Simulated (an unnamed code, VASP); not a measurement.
**PbS: VASP beside the unnamed code**

File POSCAR:

```
PbS
1.0
    0.0000000000      3.0168142500      3.0168142500
    3.0168142500      0.0000000000      3.0168142500
    3.0168142500      3.0168142500      0.0000000000
Pb S
1 1
Direct
    0.0000000000      0.0000000000      0.0000000000
    0.5000000000      0.5000000000      0.5000000000
```

INCAR.step1

```
ALGO = Normal ; EDIFF = 1E-5
ENCUT = 550 ; GGA = PE
GGA_COMPAT = F ; ISMEAR = 0
LASPH = T ; LCHARG = F
LREAL = F ; LWAVE = T
NBANDS = 17 ; NELM = 120
PREC = Accurate ; SIGMA = 0.01
```

The input INCAR.step2:

```
ALGO = Normal ; EDIFF = 1E-6
ENCUT = 550 ; GGA_COMPAT = F
ISIF = 2 ; ISMEAR = 0
ISTART = 1 ; LASPH = T
LCHARG = T ; LELF = T
LMIXTAU = T ; LREAL = F
LVHAR = T ; LWAVE = F
METAGGA = R2SCAN ; NBANDS = 17
NELM = 120 ; PREC = Accurate
SIGMA = 0.01
```

File KPOINTS:

```
k-points
0
Gamma
  6 6 6
```

Input for the unnamed code:

```yaml
crystal:
  lattice:
    - [0.0, 3.01681425, 3.01681425]
    - [3.01681425, 0.0, 3.01681425]
    - [3.01681425, 3.01681425, 0.0]
  atoms:
    - { symbol: Pb, position: [0.0, 0.0, 0.0] }
    - { symbol: S, position: [0.5, 0.5, 0.5] }
kpoints:
  mp_grid: { grid: [6, 6, 6] }
hamiltonian:
  xc: r2scan
scf:
  occupations: { method: fixed }
  n_extra_bands: 4
output:
  forces: true
  stress: true
  eigenvalues: true
```

Alike in both runs: task single point; functional r2SCAN; k mesh 6 × 6 × 6; no spin polarisation.

```csv
,VASP,unnamed code
version,VASP 6.6.1,unnamed code
potentials or method,"VASP PAW PBE potentials, release 64 (Pb_d, S)","plane waves, PAW"
plane-wave cutoff (eV),550,500
occupations,"gaussian, width 0.01 eV",fixed
valence electrons in the cell,20,20
```

|  | VASP | unnamed code | unnamed code less VASP |
| --- | --- | --- | --- |
| gap on the k mesh at the Fermi level (eV) | 0.81 | 0.80 | -0.009 |
| pressure (GPa) | -1.6 | -1.6 | +0.01 |

VASP's potentials were made for PBE, not for r2SCAN.

Neither program's run includes spin-orbit coupling.

Time and hardware:

|  | VASP | unnamed code |
| --- | --- | --- |
| wall time | not given | 4.4 s |
| run on | 1 core | 2 threads |
| processor | Intel Xeon 8259CL | Intel Xeon at 2.5 GHz (Skylake/Cascade Lake) |
| launch command | `mpirun -np 1 vasp_std > vasp.out` | `dft run input.yaml --threads 2 --pin off --max-ram 3686MiB --backend cpu --events-out ev --progress --plain --runs-dir out` |

Each run was timed once on a host shared with other jobs, which can slow it. A time includes anything else that the run computed. The unnamed code was a development build.
